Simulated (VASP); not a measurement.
A run of VASP 6.6.1:

Contents of POSCAR:

```
Te2Mo
1.0
    3.5613614929      0.0000000000      0.0000000000
   -1.7806807464      3.0842295249      0.0000000000
    0.0000000000      0.0000000000     31.5341825584
Mo Te
1 2
Direct
    0.3333333333      0.6666666667      0.2854045759
    0.6666666667      0.3333333333      0.3421377290
    0.6666666667      0.3333333333      0.2286714229
```

Contents of INCAR.step1:

```
SYSTEM = Te2Mo
ALGO = Normal
DIPOL = 0.5 0.5 0.285
EDIFF = 1E-5
ENCUT = 520
GGA = PE
IDIPOL = 3
ISIF = 2
ISMEAR = 0
LASPH = .TRUE.
LCHARG = .FALSE.
LDIPOL = .TRUE.
LREAL = .FALSE.
LWAVE = .TRUE.
NBANDS = 20
NELM = 100
PREC = Accurate
SIGMA = 0.01
```

File INCAR.step2:

```
SYSTEM = Te2Mo
ALGO = Normal
DIPOL = 0.5 0.5 0.285
EDIFF = 1E-6
ENCUT = 520
GGA = PE
HFSCREEN = 0.2079
IDIPOL = 3
ISIF = 2
ISMEAR = 0
ISTART = 1
LASPH = .TRUE.
LCHARG = .FALSE.
LDIPOL = .TRUE.
LHFCALC = .TRUE.
LREAL = .FALSE.
LWAVE = .FALSE.
NBANDS = 20
NELM = 100
PREC = Accurate
PRECFOCK = Normal
SIGMA = 0.01
```

KPOINTS

```
k-points
0
G
  6 6 1
  0 0 0
```

Potentials or basis: VASP PAW PBE potentials, release 64 (Mo_sv, Te).

The run is started by

```console
$ cat potpaw_PBE.64/Mo_sv/POTCAR potpaw_PBE.64/Te/POTCAR > POTCAR
$ cp INCAR.step1 INCAR
$ mpirun -np 1 vasp_std > vasp.out
$ cp INCAR.step2 INCAR
$ mpirun -np 1 vasp_std > vasp.out
```

Hardware: 1 thread of Oxide Virtual Turin-like Processor, with other jobs on the host.

**Question.** How long does it take, and how much memory?

**Answer.** Wall time 70 min on 1 thread of Oxide Virtual Turin-like Processor (shared host), peak memory 0.6 GiB. Counts: k points 7.
